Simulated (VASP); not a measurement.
Set up this calculation in VASP 6.6.1, as the native input.

```yaml
Task: relaxation of the atoms
Functional: PBE
Potentials_or_basis: VASP PAW PBE potentials, release 64 (Si, N)
Cutoff: 520 eV
k_mesh: 3 × 3 × 7
Occupations: gaussian, width 0.01 eV
Spin: no spin polarisation
Dipole_correction: no
Further_INCAR_settings: ALGO = Normal; EDIFF = 1e-07; IBRION = 2; EDIFFG = -0.002; NSW = 80
```

The structure of Si3N4 lies in POSCAR:

```
Si3N4
1.0
    7.7753000000      0.0000000000      0.0000000000
   -3.8876500000      6.7336073000      0.0000000000
    0.0000000000      0.0000000000      2.8993000000
Si N
6 8
Direct
    0.7684770000      0.1745570000      0.2500000000
    0.5939200000      0.7684770000      0.7500000000
    0.8254430000      0.5939200000      0.2500000000
    0.2315230000      0.8254430000      0.7500000000
    0.4060800000      0.2315230000      0.2500000000
    0.1745570000      0.4060800000      0.7500000000
    0.0305000000      0.3302400000      0.2500000000
    0.7002600000      0.0305000000      0.7500000000
    0.6697600000      0.7002600000      0.2500000000
    0.9695000000      0.6697600000      0.7500000000
    0.2997400000      0.9695000000      0.2500000000
    0.3302400000      0.2997400000      0.7500000000
    0.6666666667      0.3333333333      0.2500000000
    0.3333333333      0.6666666667      0.7500000000
```

The input as run:

INCAR

```
ALGO = Normal ; EDIFF = 1E-7
EDIFFG = -0.002 ; ENCUT = 520
GGA = PE ; IBRION = 2
ISIF = 2 ; ISMEAR = 0
LASPH = T ; LCHARG = F
LREAL = F ; LWAVE = F
NELM = 80 ; NSW = 80
PREC = Accurate ; SIGMA = 0.01
```

KPOINTS

```
k-points
0
Gamma
  3 3 7
```

Potentials or basis: VASP PAW PBE potentials, release 64 (Si, N).

Run with:

```bash
$ cat potpaw_PBE.64/Si/POTCAR potpaw_PBE.64/N/POTCAR > POTCAR
$ mpirun -np 1 vasp_std > vasp.out
```

Results of the run:

```
Energy gained by relaxing : 1.2 meV/atom
Ionic steps               : 13
Pressure after relaxing   : -4.5 GPa
Band gap on the k mesh    : 4.34 eV (least direct gap 4.52 eV)
```

Wall time 5.1 min on 1 thread of Intel(R) Xeon(R) 6975P-C (Granite Rapids), on a shared host, peak memory 0.3 GiB.
